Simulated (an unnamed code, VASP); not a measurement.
One calculation of Si5C, two programs

```
Si C
1.0
     2.71480    0.00000    0.00000
     0.00000    2.71480    0.00000
     0.00000    0.00000   10.41584
Si C
5 1
Direct
  0.50000 0.50000 0.11440
  0.00000 0.00000 0.31625
  0.50000 0.50000 0.50000
  0.00000 0.00000 0.68375
  0.50000 0.50000 0.88560
  0.00000 0.00000 0.00000
```

Alike in both runs: functional PBE; k mesh 6 × 6 × 2; occupations gaussian, width 0.1 eV; no spin polarisation.

The unnamed code relaxed the structure, and its values are those at the end. VASP's run is a single point on that final structure, the one shown.

|  | VASP | unnamed code |
| --- | --- | --- |
| version | VASP 6.6.1 | unnamed code |
| potentials or method | VASP PAW PBE potentials, release 64 (Si, C) | scalar-relativistic, plane waves, PAW |
| plane-wave cutoff (eV) | 520 | 420 |
| valence electrons in the cell | 24 | 24 |

|  | VASP | unnamed code | unnamed code less VASP |
| --- | --- | --- | --- |
| gap on the k mesh at the Fermi level (eV) | none | none | - |
| pressure (GPa) | -0.1 | -0.1 | 0.00 |

A gap of «none» marks a metal or a gap that the smearing closes.

The k mesh is coarse, so the values compare programs but aren't converged.

Run times:

|  | unnamed code | VASP |
| --- | --- | --- |
| wall time | 53 s | not given |
| run on | 1 thread | 1 core |
| processor | Intel Xeon at 2.5 GHz (Skylake/Cascade Lake) | Intel Xeon Platinum 8375C (Ice Lake) |
| launch command | `dft run input.yaml --threads 1 --pin off --max-ram 2560MiB --backend cpu --events-out ev --progress --plain --runs-dir out` | `mpirun -np 1 vasp_std > vasp.out` |

Each time is that of a single run on a host shared with other jobs, which can slow it. The unnamed code's time covers its whole relaxation, of 10 steps. The unnamed code was a development build. These times show the scale of the cost.
